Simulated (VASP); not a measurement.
## BeH3: single point with PBE

The system is BeH3.

```
Be H
1.0
     3.27734    0.00000    0.00000
     0.00000    3.27734    0.00000
     0.00000    0.00000    3.27734
Be H
2 6
Direct
  0.00000 0.00000 0.00000
  0.50000 0.50000 0.50000
  0.00000 0.50000 0.25000
  0.00000 0.50000 0.75000
  0.25000 0.00000 0.50000
  0.75000 0.00000 0.50000
  0.50000 0.75000 0.00000
  0.50000 0.25000 0.00000
```

```
Program             : VASP 6.6.1
Task                : single point
Functional          : PBE
Potentials or basis : VASP PAW PBE potentials, release 64 (Be, H)
Cutoff              : 600 eV
k mesh              : 4 × 4 × 4
Occupations         : gaussian, width 0.1 eV
Spin                : no spin polarisation
```

The pressure is -0.3 GPa and the band gap on the k mesh is zero (bands 5 and 6 overlap by 6.79 eV).

Levels at points of the mesh, in eV from the Fermi level:
| k point | band 2 | band 3 | band 4 | band 5 | band 6 | band 7 | band 8 | band 9 |
| --- | --- | --- | --- | --- | --- | --- | --- | --- |
| (0.00, 0.00, 0.00) | -2.72 | -2.72 | -1.52 | -1.52 | -1.52 | 4.97 | 9.28 | 9.28 |
| (0.50, 0.00, 0.00) | -10.49 | -0.05 | -0.05 | 0.51 | 0.51 | 3.58 | 3.58 | 5.81 |
| (0.50, 0.50, 0.00) | -8.51 | -5.99 | -5.99 | 1.53 | 2.63 | 5.22 | 5.22 | 6.67 |
| (0.50, 0.50, 0.50) | -5.25 | -5.25 | -5.25 | -5.25 | -5.25 | 0.71 | 0.71 | 14.98 |

Wall time 17 s on 1 thread of Intel Xeon 8481C, on a shared host, peak memory 0.14 GiB.

Caveat: the k points lie up to 0.48 Å⁻¹ apart, too coarse for converged energies and pressures of a metal.
